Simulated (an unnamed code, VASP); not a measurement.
# One calculation of PtS2, two programs

```xyz
3
Lattice="3.5380 0.0000 0.0000 -1.7690 3.0640 0.0000 0.0000 0.0000 29.6850" Properties=species:S:1:pos:R:3 pbc="T T T"
Pt    0.0000    0.0000    9.0000
S     0.0000    2.0427   10.2397
S     1.7690    1.0213    7.7603
```

Alike in both runs: task single point; functional PBE; k mesh 6 × 6 × 1; non-collinear spin, spin-orbit coupling.

|  | VASP | unnamed code |
| --- | --- | --- |
| version | VASP 6.6.1 | unnamed code |
| potentials or method | VASP PAW PBE potentials, release 64 (Pt, S) | plane waves, PAW |
| plane-wave cutoff (eV) | 400 | 420 |
| occupations | gaussian, width 0.01 eV | fixed |
| valence electrons in the cell | 22 | 30 |

|  | VASP | unnamed code | unnamed code less VASP |
| --- | --- | --- | --- |
| net moment per atom (μB) | 0.00 | 0.00 | 0.000 |

VASP's potentials hold 22 valence electrons a cell and the unnamed code's 30, so a difference there can come from the potentials and not from the codes. The unnamed code's warnings: optics gap not shown off mesh, xc potential rough in thin density.

Cost of the runs:

|  | VASP | unnamed code |
| --- | --- | --- |
| wall time | not given | 21 s |
| run on | 1 core | 2 threads |
| processor | AMD EPYC 7R43 (Zen 3) | AMD EPYC 7R13 (Zen 3) |
| GPUs | none | 1 NVIDIA H100 GPU |
| launch command | `mpirun -np 1 vasp_ncl > vasp.out` | not recorded |

Each time is that of a single run on a host shared with other jobs, which can slow it. A run may also have computed things that aren't shown. The unnamed code was a development build.
